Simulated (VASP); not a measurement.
Here is a VASP 6.6.1 calculation.

File INCAR:

```
SYSTEM = Te2Mo
ALGO = Normal
EDIFF = 1E-8
ENCUT = 520
GGA = PE
ISIF = 2
ISMEAR = -1
LASPH = .TRUE.
LCHARG = .FALSE.
LEFG = .TRUE.
LREAL = .FALSE.
LWAVE = .FALSE.
NBANDS = 20
NELM = 80
PREC = Accurate
SIGMA = 0.05
```

KPOINTS

```
k-points
0
G
  12 12 7
  0 0 0
```

The input POSCAR:

```
Te2Mo
1.0
    3.5090815790      0.0000000000      0.0000000000
   -1.7545407895      3.0389537914      0.0000000000
    0.0000000000      0.0000000000      7.9013555158
Mo Te
1 2
Direct
    0.0000000000      0.0000000000      0.0000000000
    0.3333333333      0.6666666667      0.2353884260
    0.6666666667      0.3333333333      0.7646115740
```

Potentials or basis: VASP PAW PBE potentials, release 64 (Mo_sv, Te).

Run with:

```sh
$ cat potpaw_PBE.64/Mo_sv/POTCAR potpaw_PBE.64/Te/POTCAR > POTCAR
$ mpirun -np 1 vasp_std > vasp.out
```

Question: Estimate the pressure.

Answer: 0.0 GPa.

Question: Estimate the band gap on the k mesh.

Answer: Zero (bands 13 and 14 overlap by 0.28 eV).

Forces in eV/Å, atoms in the order of the input:
```
Mo   0.000  0.000  0.000
Te   0.000  0.000  0.012
Te   0.000  0.000 -0.012
```

Caveat: without QUAD_EFG the Cq values of the log hold for a quadrupole moment of 1 mb, not for the nuclei; spin-orbit coupling is left out, which moves the levels of the heavy elements; this functional lacks dispersion, which binds layers or chains, so the pressure and a relaxed spacing across them are unreliable.

Cost: the VASP run behind this (3 atoms in its input) took 2.1 min (wall time) on one MPI rank of AMD EPYC 9R45 (Zen 5). The host was shared with other jobs.
